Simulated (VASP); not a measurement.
# Ga4TeO (P-43m) in VASP: relaxation of cell and atoms with PBE

Aim: the relaxation of cell and atoms of Ga4TeO with PBE.

All numbers are computed with VASP 6.6.1; they aren't measurements. Logs are shortened: lines on timing, memory, paths and dates and some standing lists are left out, and cuts for length are marked.

### Step 1. The cell of the first run

Symmetry: P-43m, No. 215, cubic system. Conventional cell: a = 5.100 Å, b = 5.100 Å, c = 5.100 Å, α = 90.00°, β = 90.00°, γ = 90.00°. Within 2.3 Å of Ga (site symmetry 3m) lie 1 O at 1.71 Å. Within 3.6 Å of Te (site symmetry -43m) lie 4 Ga at 2.70 Å. O (site symmetry -43m) has 4 Ga at 1.71 Å within 2.3 Å.

The cell was generated, and may not be a known phase.

### Step 2. Relaxation of cell and atoms, PBE

INCAR

```
PREC = Accurate ; ENCUT = 600
EDIFF = 1E-7 ; ISMEAR = 0
SIGMA = 0.15 ; LREAL = F
LASPH = T ; NELM = 120
ALGO = Normal ; ISIF = 3
LWAVE = F ; LCHARG = F
GGA = PE ; IBRION = 2
NSW = 36 ; EDIFFG = -0.08
GGA_COMPAT = F ; NELMIN = 4
```

KPOINTS

```
Automatic mesh
0
Gamma
  3 3 3
```

POSCAR

```
Ga4TeO
1.0
    5.1004910600      0.0000000000      0.0000000000
    0.0000000000      5.1004910600      0.0000000000
    0.0000000000      0.0000000000      5.1004910600
Ga Te O
4 1 1
Direct
    0.6939006500      0.6939006500      0.6939006500
    0.3060993500      0.3060993500      0.6939006500
    0.3060993500      0.6939006500      0.3060993500
    0.6939006500      0.3060993500      0.3060993500
    0.0000000000      0.0000000000      0.0000000000
    0.5000000000      0.5000000000      0.5000000000
```

Potentials or basis: VASP PAW PBE potentials, release 64 (Ga_d, Te, O).

On the command line:

```bash
$ cat potpaw_PBE.64/Ga_d/POTCAR potpaw_PBE.64/Te/POTCAR potpaw_PBE.64/O/POTCAR > POTCAR
$ mpirun -np 1 vasp_std > vasp.out
```

OUTCAR:

```text
PREC = Accurate
   ENCUT = 600
   EDIFF = 1E-7
   ISMEAR = 0
   LREAL = F
   LASPH = T
   NELM = 120
   ISIF = 3
   GGA = PE
   IBRION = 2
   NSW = 36
   EDIFFG = -0.08
   NELMIN = 4

 ion  position               nearest neighbor table
   1  0.694  0.694  0.694-   6 1.71   5 2.70   4 2.80   2 2.80   3 2.80
   2  0.306  0.306  0.694-   6 1.71   5 2.70   4 2.80   1 2.80   3 2.80
   3  0.306  0.694  0.306-   6 1.71   5 2.70   4 2.80   1 2.80   2 2.80
   4  0.694  0.306  0.306-   6 1.71   5 2.70   3 2.80   1 2.80   2 2.80
   5  0.000  0.000  0.000-   1 2.70   2 2.70   3 2.70   4 2.70
   6  0.500  0.500  0.500-   1 1.71   2 1.71   3 1.71   4 1.71

  LATTYP: Found a simple cubic cell.
 ALAT       =     5.1004910600

  Lattice vectors:

 A1 = (   5.1004910600,   0.0000000000,   0.0000000000)
 A2 = (   0.0000000000,   5.1004910600,   0.0000000000)
 A3 = (   0.0000000000,   0.0000000000,   5.1004910600)

Analysis of symmetry for initial positions (statically):
=====================================================================
 Subroutine PRICEL returns:
 Original cell was already a primitive cell.

 Routine SETGRP: Setting up the symmetry group for a
 simple cubic supercell.

 Subroutine GETGRP returns: Found 24 space group operations
 (whereof 24 operations were pure point group operations)
 out of a pool of 48 trial point group operations.

The static configuration has the point symmetry T_d .

Analysis of symmetry for dynamics (positions and initial velocities):
=====================================================================
 Subroutine PRICEL returns:
 Original cell was already a primitive cell.

 Routine SETGRP: Setting up the symmetry group for a
 simple cubic supercell.

 Subroutine GETGRP returns: Found 24 space group operations
 (whereof 24 operations were pure point group operations)
 out of a pool of 48 trial point group operations.

The dynamic configuration has the point symmetry T_d .

 Subroutine INISYM returns: Found 24 space group operations
 (whereof 24 operations are pure point group operations),
 and found     1 'primitive' translations

----------------------------------------------------------------------------------------

                                     Primitive cell

  volume of cell :     132.6893

  direct lattice vectors                    reciprocal lattice vectors
     5.100491060  0.000000000  0.000000000     0.196059554  0.000000000  0.000000000
     0.000000000  5.100491060  0.000000000     0.000000000  0.196059554  0.000000000
     0.000000000  0.000000000  5.100491060     0.000000000  0.000000000  0.196059554

  length of vectors
     5.100491060  5.100491060  5.100491060     0.196059554  0.196059554  0.196059554

  position of ions in fractional coordinates (direct lattice)
     0.693900650  0.693900650  0.693900650
     0.306099350  0.306099350  0.693900650
     0.306099350  0.693900650  0.306099350
     0.693900650  0.306099350  0.306099350
     0.000000000  0.000000000  0.000000000
     0.500000000  0.500000000  0.500000000

  ion indices of the primitive-cell ions
   primitive index   ion index
                 1           1
                 2           2
                 3           3
                 4           4
                 5           5
                 6           6

----------------------------------------------------------------------------------------

 KPOINTS: Automatic mesh

Automatic generation of k-mesh.
 Grid dimensions read from file:
 generate k-points for:    3    3    3

 Generating k-lattice:

  Cartesian coordinates                     Fractional coordinates (reciprocal lattice)
     0.065353185  0.000000000  0.000000000     0.333333333  0.000000000  0.000000000
     0.000000000  0.065353185  0.000000000     0.000000000  0.333333333  0.000000000
     0.000000000  0.000000000  0.065353185     0.000000000  0.000000000  0.333333333

  Length of vectors
     0.065353185  0.065353185  0.065353185

  Shift w.r.t. Gamma in fractional coordinates (k-lattice)
     0.000000000  0.000000000  0.000000000

 Subroutine IBZKPT returns following result:
 ===========================================

 Found      4 irreducible k-points:

 Following reciprocal coordinates:
            Coordinates               Weight
  0.000000  0.000000  0.000000      1.000000
  0.333333  0.000000  0.000000      6.000000
  0.333333  0.333333  0.000000     12.000000
  0.333333  0.333333  0.333333      8.000000
   k-points           NKPTS =      4   k-points in BZ     NKDIM =      4   number of bands    NBANDS=     38
   number of dos      NEDOS =    301   number of ions     NIONS =      6
   total plane-waves  NPLWV =  74088
   dimension x,y,z NGX =    42 NGY =   42 NGZ =   42
   dimension x,y,z NGXF=    84 NGYF=   84 NGZF=   84
   ions per type =               4   1   1
   NGX,Y,Z   is equivalent  to a cutoff of  13.69, 13.69, 13.69 a.u.
   NGXF,Y,Z  is equivalent  to a cutoff of  27.38, 27.38, 27.38 a.u.
 SYSTEM =  unknown system
   PREC   = accura    normal or accurate (medium, high low for compatibility)
   ISTART =      0    job   : 0-new  1-cont  2-samecut
   ICHARG =      2    charge: 1-file 2-atom 10-const
   ISPIN  =      1    spin polarized calculation?
   LNONCOLLINEAR =      F non collinear calculations
   LSORBIT =      F    spin-orbit coupling
   LASPH  =      T    aspherical Exc in radial PAW
   ENCUT  =  600.0 eV  44.10 Ry    6.64 a.u.  10.19 10.19 10.19*2*pi/ulx,y,z
   NELM   =    120;   NELMIN=  4; NELMDL= -5     # of ELM steps
   EDIFF  = 0.1E-06   stopping-criterion for ELM
   LREAL  =      F    real-space projection
   EDIFFG = -.8E-01   stopping-criterion for IOM
   NSW    =     36    number of steps for IOM
   IBRION =      2    ionic relax: 0-MD 1-quasi-New 2-CG
   NFREE  =      1    steps in history (QN), initial steepest desc. (CG)
   ISIF   =      3    stress and relaxation
   ISYM   =      2    0-nonsym 1-usesym 2-fastsym
   POTIM  = 0.5000    time-step for ionic-motion
   TEBEG  =    0.0;   TEEND  =   0.0 temperature during run
   PSTRESS=    0.0 pullay stress
   NELECT =      64.0000    total number of electrons
   NUPDOWN=      -1.0000    fix difference up-down
   EMIN   =  10.00;   EMAX   =-10.00  energy-range for DOS
   EFERMI =   0.00;   METHOD = LEGACY
   ISMEAR =     0;   SIGMA  =   0.15  broadening in eV -4-tet -1-fermi 0-gaus
   EFERMI_NEDOS =   21; number of points for ismear=-14 and -15
   IALGO  =     38    algorithm
   IMIX   =      4    mixing-type and parameters
     AMIX     =   0.40;   BMIX     =  1.00
     AMIX_MAG =   1.60;   BMIX_MAG =  1.00
  volume/ion in A,a.u.               =      22.11       149.24
  Fermi-wavevector in a.u.,A,eV,Ry     =   1.283875  2.426172 22.426969  1.648336
  Thomas-Fermi vector in A             =   2.416102
   LORBIT       =      0    0 simple, 1 ext, 2 COOP (PROOUT), +10 PAW based schemes
   GGA     = PE    functional components
   LHFCALC =     F    Hartree Fock is set to
   AEXX    =    0.0000 exact exchange contribution
   IVDW    =     0    specifies the selected vdW correction
   LEPSILON=     F    determine dielectric tensor
   LRPA    =     F    only Hartree local field effects (RPA)
 conjugate gradient relaxation of ions
 non-spin polarized calculation
 Gauss-broadening in eV      SIGMA  =   0.15
  energy-cutoff  :      600.00
  volume of cell :      132.69
 maximum number of plane-waves:      4438
 NGX is ok and might be reduce to    42

--------------------------------------- Ionic step        1  -------------------------------------------

 number of electron      63.9999996 magnetization

 Free energy of the ion-electron system (eV)
  ---------------------------------------------------
  ext. energy  EPLUGINS =         0.00000000
  ---------------------------------------------------
  free energy    TOTEN  =       -14.42820815 eV

  energy without entropy =      -14.35913099  energy(sigma->0) =      -14.39366957

------------------------ aborting loop because EDIFF is reached ----------------------------------------

  FORCE on cell =-STRESS in cart. coord.  units (eV):
  Direction    XX          YY          ZZ          XY          YZ          ZX
  --------------------------------------------------------------------------------------
  -------------------------------------------------------------------------------------
  Total       17.5852749     17.5852749     17.5852749     -0.0000000     -0.0000000      0.0000000
  in kB      212.3360681    212.3360681    212.3360681     -0.0000000     -0.0000000      0.0000000
  external PRESSURE =     212.3360681 kB  Pullay stress =       0.0000000 kB

 VOLUME and BASIS-vectors are now :
 -----------------------------------------------------------------------------
  energy-cutoff  :      600.00
  volume of cell :      132.69
      direct lattice vectors                 reciprocal lattice vectors
     5.100491060  0.000000000  0.000000000     0.196059554  0.000000000  0.000000000
     0.000000000  5.100491060  0.000000000     0.000000000  0.196059554  0.000000000
     0.000000000  0.000000000  5.100491060     0.000000000  0.000000000  0.196059554
[... 281 lines left out ...]
 POSITION                                       TOTAL-FORCE (eV/Angst)
 -----------------------------------------------------------------------------------
      4.12974      4.12974      4.12974        -0.118671     -0.118671     -0.118671
      1.67911      1.67911      4.12974         0.118671      0.118671     -0.118671
      1.67911      4.12974      1.67911         0.118671     -0.118671      0.118671
      4.12974      1.67911      1.67911        -0.118671      0.118671      0.118671
      0.00000      0.00000      0.00000        -0.000000      0.000000     -0.000000
      2.90443      2.90443      2.90443        -0.000000     -0.000000     -0.000000
 -----------------------------------------------------------------------------------
    total drift:                               -0.000000     -0.000000     -0.000000

  FREE ENERGIE OF THE ION-ELECTRON SYSTEM (eV)
  ---------------------------------------------------
  free  energy   TOTEN  =       -18.6403704891 eV

  energy  without entropy=      -18.5922742080  energy(sigma->0) =      -18.61632235

--------------------------------------- Ionic step        9  -------------------------------------------

 number of electron      64.0000033 magnetization

 Free energy of the ion-electron system (eV)
  ---------------------------------------------------
  ext. energy  EPLUGINS =         0.00000000
  ---------------------------------------------------
  free energy    TOTEN  =       -18.64887429 eV

  energy without entropy =      -18.60253770  energy(sigma->0) =      -18.62570599

 E-fermi :   1.8457     XC(G=0):  -8.0347

 val. band max:        1.8113342010   @ k =   0.3333   0.0000   0.0000
 cond. band min:       2.1169047658   @ k =   0.0000   0.0000   0.0000
 fundamental gap:      0.3055705648
 Fermi energy:         1.8457020851

 k-point     1 :       0.0000    0.0000    0.0000
  band No.  band energies     occupation
      1     -17.2231      2.00000
      2     -12.9849      2.00000
      3     -12.9849      2.00000
      4     -12.9799      2.00000
      5     -12.9799      2.00000
      6     -12.9799      2.00000
[... 30 lines left out ...]
     37       4.6177      0.00000
     38       5.6119      0.00000

 k-point     2 :       0.3333    0.0000    0.0000
  band No.  band energies     occupation
      1     -17.2220      2.00000
      2     -12.9843      2.00000
      3     -12.9808      2.00000
      4     -12.9800      2.00000
      5     -12.9773      2.00000
      6     -12.9773      2.00000
[... 30 lines left out ...]
     37       4.2881      0.00000
     38       4.4054      0.00000

 k-point     3 :       0.3333    0.3333    0.0000
  band No.  band energies     occupation
      1     -17.2213      2.00000
      2     -12.9821      2.00000
      3     -12.9813      2.00000
      4     -12.9779      2.00000
      5     -12.9766      2.00000
      6     -12.9758      2.00000
[... 30 lines left out ...]
     37       4.6066      0.00000
     38       4.7764      0.00000

 k-point     4 :       0.3333    0.3333    0.3333
  band No.  band energies     occupation
      1     -17.2208      2.00000
      2     -12.9799      2.00000
      3     -12.9799      2.00000
      4     -12.9783      2.00000
      5     -12.9731      2.00000
      6     -12.9731      2.00000
[... 52 lines left out ...]
 POSITION                                       TOTAL-FORCE (eV/Angst)
 -----------------------------------------------------------------------------------
      4.10858      4.10858      4.10858        -0.032965     -0.032965     -0.032965
      1.68005      1.68005      4.10858         0.032965      0.032965     -0.032965
      1.68005      4.10858      1.68005         0.032965     -0.032965      0.032965
      4.10858      1.68005      1.68005        -0.032965      0.032965      0.032965
      0.00000      0.00000      0.00000        -0.000000     -0.000000     -0.000000
      2.89432      2.89432      2.89432         0.000000     -0.000000     -0.000000
 -----------------------------------------------------------------------------------
    total drift:                                0.000000      0.000000     -0.000000

  FREE ENERGIE OF THE ION-ELECTRON SYSTEM (eV)
  ---------------------------------------------------
  free  energy   TOTEN  =       -18.6488742914 eV

  energy  without entropy=      -18.6025376952  energy(sigma->0) =      -18.62570599

 reached required accuracy - stopping structural energy minimisation
```

It took 5.4 min on 1 thread of Intel Xeon 8481C, shared host; peak memory 0.28 GiB.

Results:

```yaml
Free_energy: -18.6489 eV
Relaxed_volume: 32.33 Å³/atom
Relaxed_cell: a = 5.789 Å, b = 5.789 Å, c = 5.789 Å, α = 90.00°, β = 90.00°, γ = 90.00°
Space_group_after_relaxing_to_0.1_Å: P-43m (No. 215)
Energy_gained_by_relaxing: 703.4 meV/atom
Ionic_steps: 9
Pressure_after_relaxing: -0.1 GPa
Largest_force_after_relaxing: 0.057 eV/Å
Band_gap_on_the_k_mesh: zero (bands 32 and 33 overlap by 0.31 eV)
```

Forces on the atoms (eV/Å):
```
Ga  -0.033 -0.033 -0.033
Ga   0.033  0.033 -0.033
Ga   0.033 -0.033  0.033
Ga  -0.033  0.033  0.033
Te   0.000  0.000  0.000
O    0.000  0.000  0.000
```

The path:
```tsv
step	energy change (eV)	largest force (eV/Å)	pressure (GPa)	volume (Å³)
1	0.0000	7.1051	21.23	132.69
2	-3.1973	1.9986	-0.16	197.31
3	-3.9214	0.7523	2.61	167.10
4	-3.9201	0.8476	2.40	168.31
5	-4.1198	0.5241	1.03	179.40
6	-4.2118	0.1814	-0.38	197.64
7	-4.2122	0.1968	-0.34	196.60
8	-4.2122	0.2055	-0.31	196.01
9	-4.2207	0.0571	-0.05	193.97
```

Final structure:
```yaml
crystal:
  lattice:
    - [5.78863, 0.00000, 0.00000]
    - [0.00000, 5.78863, 0.00000]
    - [0.00000, 0.00000, 5.78863]
  atoms:
    - { symbol: Ga, position: [0.70977, 0.70977, 0.70977] }
    - { symbol: Ga, position: [0.29023, 0.29023, 0.70977] }
    - { symbol: Ga, position: [0.29023, 0.70977, 0.29023] }
    - { symbol: Ga, position: [0.70977, 0.29023, 0.29023] }
    - { symbol: Te, position: [0.00000, 0.00000, 0.00000] }
    - { symbol: O, position: [0.50000, 0.50000, 0.50000] }
```

Levels at points of the mesh, in eV from the Fermi level:
```csv
k point,band 29,band 30,band 31,band 32,band 33,band 34,band 35,band 36
"(0.00, 0.00, 0.00)",-3.55,-0.61,-0.61,0.27,0.27,0.27,2.77,2.77
```

Caveat: the k points lie up to 0.36 Å⁻¹ apart in the final cell; the volume moved by over 15 % at a fixed basis, so the end points are rough; spin-orbit coupling is left out, which moves the levels of the heavy elements; the relaxation stopped at a loose force limit of 0.08 eV/Å, so its end isn't a converged minimum.

The gap in the log of VASP goes by the Fermi energy; the results here count the filled bands.